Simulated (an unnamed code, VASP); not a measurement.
Given: the input of a run of the unnamed code on Sb.

Contents of input.yaml:

```yaml
crystal:
  lattice:
    - [2.1542, 1.2437279499, 3.758]
    - [-2.1542, 1.2437279499, 3.758]
    - [0.0, -2.4874558998, 3.758]
  atoms:
    - { symbol: Sb, position: [0.76651, 0.76651, 0.76651] }
    - { symbol: Sb, position: [0.23349, 0.23349, 0.23349] }
kpoints:
  mp_grid: { grid: [8, 8, 8] }
scf:
  occupations: { method: fermi_dirac, width: 0.05 }
hamiltonian:
  xc: rpbe
  dispersion: d3bj
  pseudopotentials: { kind: all_electron, lapw: { basis_error: 0.001 } }
output:
  forces: true
  stress: true
relax:
  f_tol: 0.02
  max_steps: 60
  cell: {}
```

Potentials or basis: all-electron LAPW, scalar-relativistic.

The run is started by

```bash
$ dft run input.yaml --threads 1 --pin off --max-ram 3072MiB --backend cpu --events-out ev --progress --plain --runs-dir out
```

Problem. Set up the same calculation for VASP 6.6.1. Potentials there: VASP PAW PBE potentials, release 64 (Sb).

Solution. As run (the cutoff follows the program's own potentials):

INCAR

```
SYSTEM = Sb
PREC = Accurate ; ENCUT = 600
EDIFF = 1E-7 ; ISMEAR = -1
SIGMA = 0.05 ; LREAL = .False.
LASPH = .True. ; NELM = 60
ALGO = Normal ; ISIF = 3
LWAVE = .False. ; LCHARG = .False.
GGA = RP ; IVDW = 12
IBRION = 2 ; NSW = 80
EDIFFG = -0.02
```

KPOINTS

```
Automatic mesh
0
Gamma
  8 8 8
  0 0 0
```

Contents of POSCAR:

```
Sb
1.0
    2.1542000000      1.2437279499      3.7580000000
   -2.1542000000      1.2437279499      3.7580000000
    0.0000000000     -2.4874558998      3.7580000000
Sb
2
Direct
    0.7665100000      0.7665100000      0.7665100000
    0.2334900000      0.2334900000      0.2334900000
```

Potentials or basis: VASP PAW PBE potentials, release 64 (Sb).

Launch:

```sh
$ cat potpaw_PBE.64/Sb/POTCAR > POTCAR
$ mpirun -np 1 vasp_std > vasp.out
```

Both were run:

|  | VASP | unnamed code | unnamed code less VASP |
| --- | --- | --- | --- |
| relaxed volume (Å³/atom) | 23.16 | 23.11 | -0.047 |
| relaxed cell length with the largest relative difference (Å) | 4.155 | 4.153 | -0.0020 |

VASP's potentials were made for PBE, not for RPBE. The unnamed code ran all-electron here, and VASP with PAW potentials.

Spin-orbit coupling is off throughout. Noted on VASP's run: the volume moved by over 15 %. Noted on the unnamed code's run: the volume moved by over 15 %.

Cost of the runs:

- unnamed code: 99 s of wall time on 1 thread of an Arm Neoverse V1, started by `dft run input.yaml --threads 1 --pin off --max-ram 3072MiB --backend cpu --events-out ev --progress --plain --runs-dir out`.

Each time is that of a single run on a shared host, so it is rough. The unnamed code's time covers its whole relaxation, of 8 steps. The unnamed code was a development build.
